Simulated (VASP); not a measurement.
# MnAs (P6_3/mmc) in VASP: notebook

Aim: see how the results for MnAs move with the level of theory and the settings. Levels: PBE, r2SCAN. Tasks: single point.

Everything below comes from runs of VASP 6.6.1. Logs are shortened: lines on timing, memory, paths and dates and some standing lists are left out, and cuts for length are marked.

## 1. The cell of the first run

Symmetry: P6_3/mmc, No. 194, hexagonal system. Conventional cell: a = 3.710 Å, b = 3.710 Å, c = 5.691 Å, α = 90.00°, β = 90.00°, γ = 120.00°. Mn (site symmetry -3m) has 6 As at 2.57 Å and 2 Mn at 2.85 Å within 3.4 Å. Within 3.4 Å of As (site symmetry -6m2) lie 6 Mn at 2.57 Å.

## 2. Single point, PBE

File INCAR:

```
SYSTEM = MnAs
  ALGO = Normal
  EDIFF = 1E-6
  ENCUT = 520
  GGA = PE
  ISIF = 2
  ISMEAR = -1
  LASPH = .TRUE.
  LCHARG = .FALSE.
  LREAL = .FALSE.
  LWAVE = .FALSE.
  NBANDS = 26
  NELM = 80
  PREC = Accurate
  SIGMA = 0.05
```

File KPOINTS:

```
k-points
0
G
  10 10 6
  0 0 0
```

File POSCAR:

```
MnAs
1.0
    3.7100000000      0.0000000000      0.0000000000
   -1.8550000000      3.2129542500      0.0000000000
    0.0000000000      0.0000000000      5.6910000000
Mn As
2 2
Direct
    0.0000000000      0.0000000000      0.0000000000
    0.0000000000      0.0000000000      0.5000000000
    0.3333333300      0.6666666700      0.2500000000
    0.6666666700      0.3333333300      0.7500000000
```

Potentials or basis: VASP PAW PBE potentials, release 64 (Mn_pv, As).

Run with:

```
$ cat potpaw_PBE.64/Mn_pv/POTCAR potpaw_PBE.64/As/POTCAR > POTCAR
$ mpirun -np 1 vasp_std > vasp.out
```

OUTCAR:

```text
SYSTEM = MnAs
   EDIFF = 1E-6
   ENCUT = 520
   GGA = PE
   ISIF = 2
   ISMEAR = -1
   LASPH = .TRUE.
   LREAL = .FALSE.
   NELM = 80
   PREC = Accurate

 ion  position               nearest neighbor table
   1  0.000  0.000  0.000-   3 2.57   4 2.57   4 2.57   3 2.57   4 2.57   3 2.57   2 2.85   2 2.85

   2  0.000  0.000  0.500-   3 2.57   4 2.57   4 2.57   3 2.57   4 2.57   3 2.57   1 2.85   1 2.85

   3  0.333  0.667  0.250-   1 2.57   2 2.57   1 2.57   2 2.57   1 2.57   2 2.57
   4  0.667  0.333  0.750-   1 2.57   2 2.57   1 2.57   2 2.57   1 2.57   2 2.57

  LATTYP: Found a hexagonal cell.
 ALAT       =     3.7100000000
 C/A-ratio  =     1.5339622642

  Lattice vectors:

 A1 = (   3.7100000000,   0.0000000000,   0.0000000000)
 A2 = (  -1.8550000000,   3.2129542500,   0.0000000000)
 A3 = (   0.0000000000,   0.0000000000,   5.6910000000)

Analysis of symmetry for initial positions (statically):
=====================================================================
 Subroutine PRICEL returns:
 Original cell was already a primitive cell.

 Routine SETGRP: Setting up the symmetry group for a
 hexagonal supercell.

 Subroutine GETGRP returns: Found 24 space group operations
 (whereof 12 operations were pure point group operations)
 out of a pool of 24 trial point group operations.

The static configuration has the point symmetry D_3d.
 The point group associated with its full space group is D_6h.

Analysis of symmetry for dynamics (positions and initial velocities):
=====================================================================
 Subroutine PRICEL returns:
 Original cell was already a primitive cell.

 Routine SETGRP: Setting up the symmetry group for a
 hexagonal supercell.

 Subroutine GETGRP returns: Found 24 space group operations
 (whereof 12 operations were pure point group operations)
 out of a pool of 24 trial point group operations.

The dynamic configuration has the point symmetry D_3d.
 The point group associated with its full space group is D_6h.

 Subroutine INISYM returns: Found 24 space group operations
 (whereof 12 operations are pure point group operations),
 and found     1 'primitive' translations

----------------------------------------------------------------------------------------

                                     Primitive cell

  volume of cell :      67.8371

  direct lattice vectors                    reciprocal lattice vectors
     3.710000000  0.000000000  0.000000000     0.269541779  0.155620019  0.000000000
    -1.855000000  3.212954250  0.000000000     0.000000000  0.311240037  0.000000000
     0.000000000  0.000000000  5.691000000     0.000000000  0.000000000  0.175716043

  length of vectors
     3.710000000  3.710000002  5.691000000     0.311240037  0.311240037  0.175716043

  position of ions in fractional coordinates (direct lattice)
     0.000000000  0.000000000  0.000000000
     0.000000000  0.000000000  0.500000000
     0.333333330  0.666666670  0.250000000
     0.666666670  0.333333330  0.750000000

  ion indices of the primitive-cell ions
   primitive index   ion index
                 1           1
                 2           2
                 3           3
                 4           4

----------------------------------------------------------------------------------------

 KPOINTS: k-points

Automatic generation of k-mesh.
 Grid dimensions read from file:
 generate k-points for:   10   10    6

 Generating k-lattice:

  Cartesian coordinates                     Fractional coordinates (reciprocal lattice)
     0.026954178  0.015562002  0.000000000     0.100000000 -0.000000000  0.000000000
     0.000000000  0.031124004  0.000000000     0.000000000  0.100000000  0.000000000
     0.000000000  0.000000000  0.029286007     0.000000000  0.000000000  0.166666667

  Length of vectors
     0.031124004  0.031124004  0.029286007

  Shift w.r.t. Gamma in fractional coordinates (k-lattice)
     0.000000000  0.000000000  0.000000000

 Subroutine IBZKPT returns following result:
 ===========================================

 Found     56 irreducible k-points:

 Following reciprocal coordinates:
            Coordinates               Weight
  0.000000  0.000000  0.000000      1.000000
  0.100000  0.000000  0.000000      6.000000
  0.200000  0.000000  0.000000      6.000000
  0.300000  0.000000  0.000000      6.000000
  0.400000  0.000000  0.000000      6.000000
  0.500000  0.000000  0.000000      3.000000
[... 16 lines left out ...]
  0.300000  0.100000  0.166667     24.000000
  0.400000  0.100000  0.166667     24.000000
 [... further k-points ...]
   k-points           NKPTS =     56   k-points in BZ     NKDIM =     56   number of bands    NBANDS=     26
   number of dos      NEDOS =    301   number of ions     NIONS =      4
   total plane-waves  NPLWV =  32928
   dimension x,y,z NGX =    28 NGY =   28 NGZ =   42
   dimension x,y,z NGXF=    56 NGYF=   56 NGZF=   84
   ions per type =               2   2
   NGX,Y,Z   is equivalent  to a cutoff of  12.55, 12.55, 12.27 a.u.
   NGXF,Y,Z  is equivalent  to a cutoff of  25.09, 25.09, 24.54 a.u.
 SYSTEM =  MnAs
   PREC   = accura    normal or accurate (medium, high low for compatibility)
   ISTART =      0    job   : 0-new  1-cont  2-samecut
   ICHARG =      2    charge: 1-file 2-atom 10-const
   ISPIN  =      1    spin polarized calculation?
   LNONCOLLINEAR =      F non collinear calculations
   LSORBIT =      F    spin-orbit coupling
   LASPH  =      T    aspherical Exc in radial PAW
   ENCUT  =  520.0 eV  38.22 Ry    6.18 a.u.   6.90  6.90 10.58*2*pi/ulx,y,z
   NELM   =     80;   NELMIN=  2; NELMDL= -5     # of ELM steps
   EDIFF  = 0.1E-05   stopping-criterion for ELM
   LREAL  =      F    real-space projection
   EDIFFG = 0.1E-04   stopping-criterion for IOM
   NSW    =      0    number of steps for IOM
   IBRION =     -1    ionic relax: 0-MD 1-quasi-New 2-CG
   NFREE  =      0    steps in history (QN), initial steepest desc. (CG)
   ISIF   =      2    stress and relaxation
   ISYM   =      2    0-nonsym 1-usesym 2-fastsym
   POTIM  = 0.5000    time-step for ionic-motion
   TEBEG  =    0.0;   TEEND  =   0.0 temperature during run
   PSTRESS=    0.0 pullay stress
   NELECT =      36.0000    total number of electrons
   NUPDOWN=      -1.0000    fix difference up-down
   EMIN   =  10.00;   EMAX   =-10.00  energy-range for DOS
   EFERMI =   0.00;   METHOD = LEGACY
   ISMEAR =    -1;   SIGMA  =   0.05  broadening in eV -4-tet -1-fermi 0-gaus
   EFERMI_NEDOS =   21; number of points for ismear=-14 and -15
   IALGO  =     38    algorithm
   IMIX   =      4    mixing-type and parameters
     AMIX     =   0.40;   BMIX     =  1.00
     AMIX_MAG =   1.60;   BMIX_MAG =  1.00
  volume/ion in A,a.u.               =      16.96       114.45
  Fermi-wavevector in a.u.,A,eV,Ry     =   1.325419  2.504679 23.901852  1.756737
  Thomas-Fermi vector in A             =   2.454882
   LORBIT       =      0    0 simple, 1 ext, 2 COOP (PROOUT), +10 PAW based schemes
   GGA     = PE    functional components
   LHFCALC =     F    Hartree Fock is set to
   AEXX    =    0.0000 exact exchange contribution
   IVDW    =     0    specifies the selected vdW correction
   LEPSILON=     F    determine dielectric tensor
   LRPA    =     F    only Hartree local field effects (RPA)
 non-spin polarized calculation
  energy-cutoff  :      520.00
  volume of cell :       67.84
 maximum number of plane-waves:      1848
 NGX is ok and might be reduce to    28

 number of electron      35.9999984 magnetization

 Free energy of the ion-electron system (eV)
  ---------------------------------------------------
  ext. energy  EPLUGINS =         0.00000000
  ---------------------------------------------------
  free energy    TOTEN  =       -26.65248151 eV

  energy without entropy =      -26.56208642  energy(sigma->0) =      -26.60728396

 E-fermi :   6.3053     XC(G=0): -11.2107

 val. band max:        6.2964820665   @ k =   0.5000   0.0000   0.3333
 cond. band min:       6.3126679384   @ k =   0.3000   0.1000   0.1667
 fundamental gap:      0.0161858719
 Fermi energy:         6.3052771160

 k-point     1 :       0.0000    0.0000    0.0000
  band No.  band energies     occupation
      1     -41.5700      2.00000
      2     -41.4671      2.00000
      3     -41.3653      2.00000
      4     -41.3653      2.00000
      5     -41.3550      2.00000
      6     -41.3550      2.00000
[... 18 lines left out ...]
     25      10.6143      0.00000
     26      12.0439      0.00000

 k-point     2 :       0.1000    0.0000    0.0000
  band No.  band energies     occupation
      1     -41.5698      2.00000
      2     -41.4671      2.00000
      3     -41.3661      2.00000
      4     -41.3655      2.00000
      5     -41.3557      2.00000
      6     -41.3551      2.00000
[... 18 lines left out ...]
     25      11.5707      0.00000
     26      12.7745      0.00000

 k-point     3 :       0.2000    0.0000    0.0000
  band No.  band energies     occupation
      1     -41.5694      2.00000
      2     -41.4669      2.00000
      3     -41.3681      2.00000
      4     -41.3661      2.00000
      5     -41.3574      2.00000
      6     -41.3556      2.00000
[... 18 lines left out ...]
     25      11.9425      0.00000
     26      13.6690      0.00000

 k-point     4 :       0.3000    0.0000    0.0000
  band No.  band energies     occupation
      1     -41.5689      2.00000
      2     -41.4666      2.00000
      3     -41.3705      2.00000
      4     -41.3667      2.00000
      5     -41.3595      2.00000
      6     -41.3560      2.00000
[... 18 lines left out ...]
     25      11.8034      0.00000
     26      12.9583      0.00000
[... 496 lines left out ...]
      1     -41.5623      2.00000
      2     -41.4736      2.00000
      3     -41.3688      2.00000
      4     -41.3659      2.00000
      5     -41.3593      2.00000
      6     -41.3567      2.00000
[... 18 lines left out ...]
     25      12.5824      0.00000
     26      12.8317      0.00000

 k-point    23 :       0.3000    0.1000    0.1667
  band No.  band energies     occupation
      1     -41.5619      2.00000
      2     -41.4733      2.00000
      3     -41.3708      2.00000
      4     -41.3666      2.00000
      5     -41.3612      2.00000
      6     -41.3573      2.00000
[... 18 lines left out ...]
     25      11.9620      0.00000
     26      12.5963      0.00000

 k-point    24 :       0.4000    0.1000    0.1667
  band No.  band energies     occupation
      1     -41.5616      2.00000
      2     -41.4732      2.00000
      3     -41.3721      2.00000
      4     -41.3671      2.00000
      5     -41.3623      2.00000
      6     -41.3577      2.00000
[... 18 lines left out ...]
     25      11.9017      0.00000
     26      12.5520      0.00000

 [... further k-points ...]
[... 5 lines left out ...]
  --------------------------------------------------------------------------------------
  -------------------------------------------------------------------------------------
  Total       -7.7882033     -7.7882033     -8.8066309      0.0000000      0.0000000      0.0000000
  in kB     -183.9419670   -183.9419672   -207.9952132      0.0000000      0.0000000      0.0000000
  external PRESSURE =    -191.9597158 kB  Pullay stress =       0.0000000 kB

 VOLUME and BASIS-vectors are now :
 -----------------------------------------------------------------------------
  energy-cutoff  :      520.00
  volume of cell :       67.84
      direct lattice vectors                 reciprocal lattice vectors
     3.710000000  0.000000000  0.000000000     0.269541779  0.155620019  0.000000000
    -1.855000000  3.212954250  0.000000000     0.000000000  0.311240037  0.000000000
     0.000000000  0.000000000  5.691000000     0.000000000  0.000000000  0.175716043

 POSITION                                       TOTAL-FORCE (eV/Angst)
 -----------------------------------------------------------------------------------
      0.00000      0.00000      0.00000        -0.000000      0.000000     -0.000000
      0.00000      0.00000      2.84550        -0.000000      0.000000     -0.000000
     -0.00000      2.14197      1.42275         0.000000      0.000000      0.000000
      1.85500      1.07098      4.26825         0.000000     -0.000000      0.000000
 -----------------------------------------------------------------------------------
    total drift:                               -0.000000      0.000000      0.000000

  FREE ENERGIE OF THE ION-ELECTRON SYSTEM (eV)
  ---------------------------------------------------
  free  energy   TOTEN  =       -26.6524815057 eV

  energy  without entropy=      -26.5620864179  energy(sigma->0) =      -26.60728396
```

Wall time 43 s (1 thread of AMD EPYC 9R45 (Zen 5), shared host); peak memory 0.19 GiB.

What came out:

```
Free energy            : -26.6525 eV
Pressure               : -19.2 GPa
Band gap on the k mesh : zero (bands 18 and 19 overlap by 0.28 eV)
```

Caveat: the cell stands under tension; the run has no spin polarisation.

## 3. Single point, r2SCAN

POSCAR is that of step 2.

File INCAR.step1:

```
  PREC = Accurate
  ENCUT = 520
  ISMEAR = -1
  SIGMA = 0.05
  LREAL = F
  LASPH = T
  NELM = 80
  NBANDS = 26
  GGA = PE
  ALGO = Normal
  EDIFF = 1E-4
  LWAVE = T
  LCHARG = F
```

File INCAR.step2:

```
  PREC = Accurate
  ENCUT = 520
  EDIFF = 1E-6
  ISMEAR = -1
  SIGMA = 0.05
  LREAL = F
  LASPH = T
  NELM = 80
  ALGO = Normal
  ISIF = 2
  LWAVE = F
  LCHARG = F
  METAGGA = R2SCAN
  LMIXTAU = T
  NBANDS = 26
  ISTART = 1
```

File KPOINTS:

```
regular mesh
0
Gamma
  10 10 6
```

Potentials or basis: VASP PAW PBE potentials, release 64 (Mn_pv, As).

Run with:

```
$ cat potpaw_PBE.64/Mn_pv/POTCAR potpaw_PBE.64/As/POTCAR > POTCAR
$ cp INCAR.step1 INCAR
$ mpirun -np 1 vasp_std > vasp.out
$ cp INCAR.step2 INCAR
$ mpirun -np 1 vasp_std > vasp.out
```

Wall time 3.6 min (1 thread of AMD EPYC 9R45 (Zen 5), shared host); peak memory 0.21 GiB.

It converged, with:

```yaml
Free_energy: -57.2978 eV
Pressure: -21.8 GPa
Band_gap_on_the_k_mesh: zero (bands 18 and 19 overlap by 0.17 eV)
```

Stress tensor (GPa, compression positive):
```
-21.70   0.00   0.00
  0.00 -21.70   0.00
  0.00   0.00 -22.02
```

Levels at points of the mesh, in eV from the Fermi level:
| k point | band 16 | band 17 | band 18 | band 19 | band 20 | band 21 |
| --- | --- | --- | --- | --- | --- | --- |
| (0.00, 0.00, 0.00) | -0.66 | 0.08 | 0.08 | 0.87 | 0.87 | 1.48 |
| (0.50, 0.00, 0.00) | -0.28 | -0.21 | -0.12 | -0.01 | 0.06 | 0.40 |
| (0.00, 0.00, 0.50) | -0.69 | -0.69 | -0.69 | 0.28 | 0.28 | 3.06 |
| (0.50, 0.00, 0.50) | -0.86 | -0.08 | -0.08 | 0.09 | 0.09 | 1.66 |

Caveat: the cell stands under tension; the PAW data sets were made with another functional, which shifts forces and pressure a little; the run has no spin polarisation. Spin polarisation is off, so any magnetic state and its effect on volume and gap are missing.

## 4. Single point, PBE, collinear spin, ferromagnetic start

File INCAR:

```
PREC = Accurate
ENCUT = 520
EDIFF = 1E-7
ISMEAR = -1
SIGMA = 0.05
LREAL = F
LASPH = T
NELM = 150
ALGO = Normal
ISIF = 2
LWAVE = F
LCHARG = F
ISPIN = 2
MAGMOM = 4.5 4.5 0 0
LORBIT = 11
LMAXMIX = 4
GGA = PE
NBANDS = 30
```

File KPOINTS:

```
Automatic mesh
0
Gamma
  10 10 6
```

POSCAR is that of step 3.

Run with:

```
$ cat potpaw_PBE.64/Mn_pv/POTCAR potpaw_PBE.64/As/POTCAR > POTCAR
$ mpirun -np 1 vasp_std > vasp.out
```

Run time: 2.2 min. Hardware: 1 thread of AMD EPYC 9R45 (Zen 5), shared host; peak memory 0.28 GiB.

It converged, with:

```yaml
Free_energy: -28.2315 eV
Pressure: -3.4 GPa
Net_moment: 6.26 μB per cell
Site_moments: Mn +3.19; As -0.12 μB
Valence_electrons_inside_the_program's_atomic_spheres: Mn 11.58; As 2.79
```

Stress tensor (GPa, compression positive):
```
-2.62  0.00  0.00
 0.00 -2.62  0.00
 0.00  0.00 -4.87
```

Levels at points of the mesh, in eV from the Fermi level:
Spin up:
| k point | band 17 | band 18 | band 19 | band 20 | band 21 | band 22 | band 23 | band 24 | band 25 | band 26 |
| --- | --- | --- | --- | --- | --- | --- | --- | --- | --- | --- |
| (0.00, 0.00, 0.00) | -1.84 | -1.84 | -0.49 | 0.58 | 0.58 | 1.50 | 2.86 | 2.86 | 3.82 | 5.05 |
| (0.50, 0.00, 0.00) | -2.15 | -2.10 | -2.07 | -1.89 | -1.63 | -0.56 | 1.06 | 3.15 | 4.75 | 4.84 |
| (0.00, 0.00, 0.50) | -2.55 | -2.55 | -1.03 | -1.03 | 2.04 | 2.04 | 2.04 | 2.04 | 5.50 | 5.50 |
| (0.50, 0.00, 0.50) | -2.27 | -2.27 | -1.93 | -1.93 | 0.48 | 0.48 | 1.31 | 1.31 | 4.08 | 4.08 |
Spin down:
| k point | band 11 | band 12 | band 13 | band 14 | band 15 | band 16 | band 17 | band 18 | band 19 | band 20 |
| --- | --- | --- | --- | --- | --- | --- | --- | --- | --- | --- |
| (0.00, 0.00, 0.00) | -2.83 | -1.13 | -0.12 | -0.12 | 0.01 | 0.01 | 0.52 | 0.52 | 1.27 | 1.27 |
| (0.50, 0.00, 0.00) | -3.28 | -3.13 | -2.70 | -2.04 | -1.30 | 0.66 | 0.75 | 0.79 | 0.84 | 1.39 |
| (0.00, 0.00, 0.50) | -1.99 | -1.99 | -1.99 | -1.99 | 0.42 | 0.42 | 0.42 | 0.42 | 0.74 | 0.74 |
| (0.50, 0.00, 0.50) | -2.40 | -2.40 | -2.33 | -2.33 | -0.07 | -0.07 | 0.95 | 0.95 | 1.07 | 1.07 |

Caveat: the cell stands under tension; the run started ferromagnetic, and an antiferromagnetic order may lie lower in energy.

## 5. Single point, PBE, collinear spin, antiferromagnetic start

File INCAR:

```
SYSTEM = MnAs
ALGO = Normal
EDIFF = 1E-7
ENCUT = 520
GGA = PE
ISIF = 2
ISMEAR = -1
ISPIN = 2
LASPH = .TRUE.
LCHARG = .FALSE.
LMAXMIX = 4
LORBIT = 11
LREAL = .FALSE.
LWAVE = .FALSE.
MAGMOM = 4.5 -4.5 0 0
NBANDS = 30
NELM = 150
PREC = Accurate
SIGMA = 0.05
```

File KPOINTS:

```
k-points
0
G
  10 10 6
  0 0 0
```

POSCAR is that of step 4.

Run with:

```
$ cat potpaw_PBE.64/Mn_pv/POTCAR potpaw_PBE.64/As/POTCAR > POTCAR
$ mpirun -np 1 vasp_std > vasp.out
```

Wall time 2.1 min (1 thread of AMD EPYC 9R45 (Zen 5), shared host); peak memory 0.28 GiB.

Results (log left out):

```yaml
Free_energy: -28.0989 eV
Pressure: -5.4 GPa
Band_gap_on_the_k_mesh: zero (filled and empty bands overlap)
Net_moment: 0.00 μB per cell
Site_moments: Mn +3.03, -3.03; As +0.00 μB
Valence_electrons_inside_the_program's_atomic_spheres: Mn 11.58; As 2.78
```

Stress tensor (GPa, compression positive):
```
-5.84  0.00  0.00
 0.00 -5.84  0.00
 0.00  0.00 -4.54
```

Levels at points of the mesh, in eV from the Fermi level:
Spin up:
```tsv
k point	band 16	band 17	band 18	band 19	band 20	band 21
(0.00, 0.00, 0.00)	-0.84	0.71	0.71	0.71	0.71	1.57
(0.50, 0.00, 0.00)	-1.89	-1.72	-0.60	-0.32	1.05	1.18
(0.00, 0.00, 0.50)	-1.86	-1.01	0.50	0.50	0.98	2.23
(0.50, 0.00, 0.50)	-1.99	-1.75	0.04	0.77	1.09	1.23
```
Spin down:
```csv
k point,band 16,band 17,band 18,band 19,band 20,band 21
"(0.00, 0.00, 0.00)",-0.84,0.71,0.71,0.71,0.71,1.57
"(0.50, 0.00, 0.00)",-1.89,-1.72,-0.60,-0.32,1.05,1.18
"(0.00, 0.00, 0.50)",-1.86,-1.01,0.50,0.50,0.98,2.23
"(0.50, 0.00, 0.50)",-1.99,-1.75,0.04,0.77,1.09,1.23
```

Caveat: the cell stands under tension; the antiferromagnetic order is the one typed at the start, and another may lie lower.

## 6. Overview

```csv
level,spin,gap on the mesh (eV),pressure (GPa),moment (μB)
PBE,off,none,-19.2,-
r2SCAN,off,none,-21.8,-
PBE,"collinear, ferromagnetic start",none,-3.4,6.26
PBE,"collinear, antiferromagnetic start",none,-5.4,0.00
```

Alike in all rows: task single point; potentials or basis VASP PAW PBE potentials, release 64 (Mn_pv, As); cell as given; k mesh 10 × 10 × 6; cutoff (eV) 520; smearing fermi-dirac 0.05 eV.

The pressure there spans -21.8 GPa (r2SCAN) to -3.4 GPa (PBE); a positive pressure means that this level wants a larger cell, a negative one a smaller.

Caveats: the cell stands under tension; the PAW data sets were made with another functional, which shifts forces and pressure a little (at least some runs); the run started ferromagnetic, and an antiferromagnetic order may lie lower in energy (at least some runs); the antiferromagnetic order is the one typed at the start, and another may lie lower (at least some runs).

Absolute energies hang on the potentials; compare differences alone.
